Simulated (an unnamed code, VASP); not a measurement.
**In3SbAs2: VASP beside the unnamed code**

The input INCAR:

```
SYSTEM = In3SbAs2
PREC = Accurate
ENCUT = 600
EDIFF = 1E-6
ISMEAR = 0
SIGMA = 0.1
LREAL = .FALSE.
LASPH = .TRUE.
NELM = 60
ALGO = Normal
ISIF = 3
LWAVE = .FALSE.
LCHARG = .FALSE.
GGA = PE
IBRION = 2
NSW = 90
EDIFFG = -0.04
```

File KPOINTS:

```
regular mesh
0
G
  6 6 2
  0 0 0
```

POSCAR

```
In3SbAs2
1.0
    4.1748599700      0.0000000000      0.0000000000
   -2.0874299800      3.6155347900      0.0000000000
    0.0000000000      0.0000000000     10.2262766700
In Sb As
3 1 2
Direct
    0.0000000000      0.0000000000      0.0000000000
    0.3333333300      0.6666666700      0.6666666700
    0.6666666700      0.3333333300      0.3333333300
    0.0000000000      0.0000000000      0.2500000000
    0.3333333300      0.6666666700      0.9166666700
    0.6666666700      0.3333333300      0.5833333300
```

Input for the unnamed code:

```yaml
crystal:
  lattice:
    - [4.17485997, 0.0, 0.0]
    - [-2.08742998, 3.61553479, 0.0]
    - [0.0, 0.0, 10.22627667]
  atoms:
    - { symbol: In, position: [0.0, 0.0, 0.0] }
    - { symbol: In, position: [0.33333333, 0.66666667, 0.66666667] }
    - { symbol: In, position: [0.66666667, 0.33333333, 0.33333333] }
    - { symbol: Sb, position: [0.0, 0.0, 0.25] }
    - { symbol: As, position: [0.33333333, 0.66666667, 0.91666667] }
    - { symbol: As, position: [0.66666667, 0.33333333, 0.58333333] }
basis:
  ecutwfc: 420
kpoints:
  mp_grid: { grid: [6, 6, 2] }
hamiltonian:
  xc: pbe
scf:
  occupations: { method: gaussian, width: 0.1 }
  lower_state_search: "off"
output:
  forces: true
  stress: true
  eigenvalues: true
relax:
  adjacent_minimum: "off"
  f_tol: 0.04
  max_steps: 70
  cell: { stress_tol: 0.4 }
```

Alike in both runs: task relaxation of cell and atoms; functional PBE; k mesh 6 × 6 × 2; occupations gaussian, width 0.1 eV; no spin polarisation.

|  | VASP | unnamed code |
| --- | --- | --- |
| version | VASP 6.6.1 | unnamed code |
| potentials or method | VASP PAW PBE potentials, release 64 (In_d, Sb, As), cutoff 600 eV | scalar-relativistic, plane waves, PAW |
| valence electrons in the cell | 54 | 84 |

|  | VASP | unnamed code | unnamed code less VASP |
| --- | --- | --- | --- |
| gap on the k mesh at the Fermi level, each at its own relaxed structure (eV) | none | none | - |
| relaxed volume (Å³/atom) | 31.90 | 31.77 | -0.129 |
| relaxed cell length with the largest relative difference (Å) | 10.986 | 10.947 | -0.0386 |

A gap of «none» marks a metal or a gap that the smearing closes. VASP's potentials hold 54 valence electrons a cell and the unnamed code's 84, so a difference there can come from the potentials and not from the codes.

Spin-orbit coupling is off throughout. Noted on VASP's run: the volume moved by over 15 %.

Time and hardware:

- unnamed code: 30 s of wall time on 1 thread of an Intel Xeon 6975P-C (Granite Rapids), started by `dft run input.yaml --threads 1 --pin off --max-ram 2560MiB --backend cpu --events-out ev --progress --plain --runs-dir out`.

Each run was timed once on a host shared with other jobs, which can slow it. The unnamed code's time covers its whole relaxation, of 5 steps. The unnamed code was a development build. These times show the scale of the cost.
